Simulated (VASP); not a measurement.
**Ca: single point with r2SCAN**

The system is Ca.

```xyz
1
Lattice="-2.2400 2.2400 2.2400 2.2400 -2.2400 2.2400 2.2400 2.2400 -2.2400" Properties=species:S:1:pos:R:3 pbc="T T T"
Ca    0.0000    0.0000    0.0000
```

This isn't the form of Ca at room conditions, which is fcc.

```
Program                : VASP 6.6.1
Task                   : single point
Functional             : r2SCAN
Potentials or basis    : VASP PAW PBE potentials, release 64 (Ca_sv)
Cutoff                 : 550 eV
k mesh                 : 10 × 10 × 10, shifted
Occupations            : fermi-dirac, width 0.05 eV
Spin                   : no spin polarisation
Dipole correction      : no
Further INCAR settings : ALGO = Normal; EDIFF = 1e-06; NBANDS = 11
```

| Item | Value |
| --- | --- |
| Pressure | -0.6 GPa |
| Band gap on the k mesh | zero (bands 5 and 6 overlap by 0.55 eV) |

Levels at points of the mesh, in eV from the Fermi level:
```csv
k point,band 1,band 2,band 3,band 4,band 5,band 6,band 7,band 8,band 9,band 10
"(0.05, 0.05, 0.05)",-43.98,-24.03,-24.01,-24.01,-3.93,2.41,2.41,2.81,3.54,3.54
```

Run time: 59 s on 1 thread of AMD EPYC 7R13 Processor (Zen 3), with other jobs on the host, peak memory 0.15 GiB.

Caveat: the PAW data sets were made with another functional, which shifts forces and pressure a little.
